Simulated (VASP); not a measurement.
Write the native input for VASP 6.6.1 that does the following.

```yaml
Task: single point
Functional: r2SCAN
Potentials_or_basis: VASP PAW PBE potentials, release 64 (Be, Sb, Si)
Cutoff: 520 eV
k_mesh: 6 × 6 × 4
Occupations: fermi-dirac, width 0.02 eV
Spin: no spin polarisation
Dipole_correction: no
Further_INCAR_settings: ALGO = Normal; EDIFF = 1e-07; NBANDS = 16
```

The system is BeSiSb2.

```
Be Sb Si
1.0
     4.20269    0.00000    0.00000
     0.00000    4.20269    0.00000
     0.00000    0.00000    5.89256
Be Sb Si
1 2 1
Direct
  0.00000 0.00000 0.00000
  0.00000 0.50000 0.22621
  0.50000 0.00000 0.77379
  0.50000 0.50000 0.50000
```

These files were run (other wordings do the same):

POSCAR

```
BeSiSb2
1.0
    4.2026917030      0.0000000000      0.0000000000
    0.0000000000      4.2026917030      0.0000000000
    0.0000000000      0.0000000000      5.8925592457
Be Sb Si
1 2 1
Direct
    0.0000000000      0.0000000000      0.0000000000
    0.0000000000      0.5000000000      0.2262088293
    0.5000000000      0.0000000000      0.7737911707
    0.5000000000      0.5000000000      0.5000000000
```

INCAR.step1

```
SYSTEM = BeSiSb2
PREC = Accurate ; ENCUT = 520
ISMEAR = -1 ; SIGMA = 0.02
LREAL = .False. ; LASPH = .True.
NELM = 80 ; NBANDS = 16
GGA = PE ; ALGO = Normal
EDIFF = 1E-4 ; LWAVE = .True.
LCHARG = .False.
```

INCAR.step2

```
SYSTEM = BeSiSb2
PREC = Accurate ; ENCUT = 520
EDIFF = 1E-7 ; ISMEAR = -1
SIGMA = 0.02 ; LREAL = .False.
LASPH = .True. ; NELM = 80
ALGO = Normal ; ISIF = 2
LWAVE = .False. ; LCHARG = .False.
METAGGA = R2SCAN ; LMIXTAU = .True.
NBANDS = 16 ; ISTART = 1
```

KPOINTS

```
Automatic mesh
0
Gamma
  6 6 4
  0 0 0
```

Potentials or basis: VASP PAW PBE potentials, release 64 (Be, Sb, Si).

The run is started by

```bash
$ cat potpaw_PBE.64/Be/POTCAR potpaw_PBE.64/Sb/POTCAR potpaw_PBE.64/Si/POTCAR > POTCAR
$ cp INCAR.step1 INCAR
$ mpirun -np 1 vasp_std > vasp.out
$ cp INCAR.step2 INCAR
$ mpirun -np 1 vasp_std > vasp.out
```

Results of the run:

* Pressure: -3.1 GPa
* Largest force: 0.089 eV/Å
* Band gap on the k mesh: 0.13 eV (least direct gap 0.47 eV)

Caveat: the cell stands under tension; semilocal functionals underestimate gaps, and a narrow one can read as zero; the PAW data sets were made with another functional, which shifts forces and pressure a little; spin-orbit coupling is left out, which moves the levels of the heavy elements.

Run time: 110 s on 1 thread of Intel Xeon 8481C, with other jobs on the host, peak memory 0.25 GiB.
